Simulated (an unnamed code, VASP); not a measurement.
One calculation of KCl, two programs

```
K Cl
1.0
     3.15249    3.15249    0.00000
    -3.15249    3.15249    0.00000
     0.00000    3.15249    3.11308
K Cl
1 1
Direct
  0.00000 0.00000 0.00000
  0.50000 0.50000 0.00000
```

Change from the starting cell: film at in-plane strain +0.01.

Alike in both runs: task single point; functional PBEsol; k mesh 6 × 6 × 6; no spin polarisation.

```csv
,VASP,unnamed code
version,VASP 6.6.1,unnamed code
potentials or method,"VASP PAW PBE potentials, release 64 (K_sv, Cl), cutoff 500 eV","all-electron LAPW, scalar-relativistic"
occupations,"gaussian, width 0.01 eV",fixed
```

|  | VASP | unnamed code | unnamed code less VASP |
| --- | --- | --- | --- |
| gap on the k mesh at the Fermi level (eV) | 5.04 | 5.04 | +0.005 |
| pressure (GPa) | -0.3 | -0.3 | -0.03 |
| traceless stress, the component that is largest in VASP (GPa) | 0.30 | 0.29 | -0.007 |

VASP's potentials were made for PBE, not for PBEsol. The unnamed code ran all-electron here, and VASP with PAW potentials.

How long it took:

- unnamed code: 4.4 s of wall time on 1 thread of an Intel Xeon Platinum 8488C (Sapphire Rapids), started by `dft run input.yaml --threads 1 --pin off --max-ram 3072MiB --backend cpu --events-out ev --progress --plain --runs-dir out`.

Each time is that of a single run on a host shared with other jobs, which can slow it. A time includes anything else that the run computed. The unnamed code was a development build.
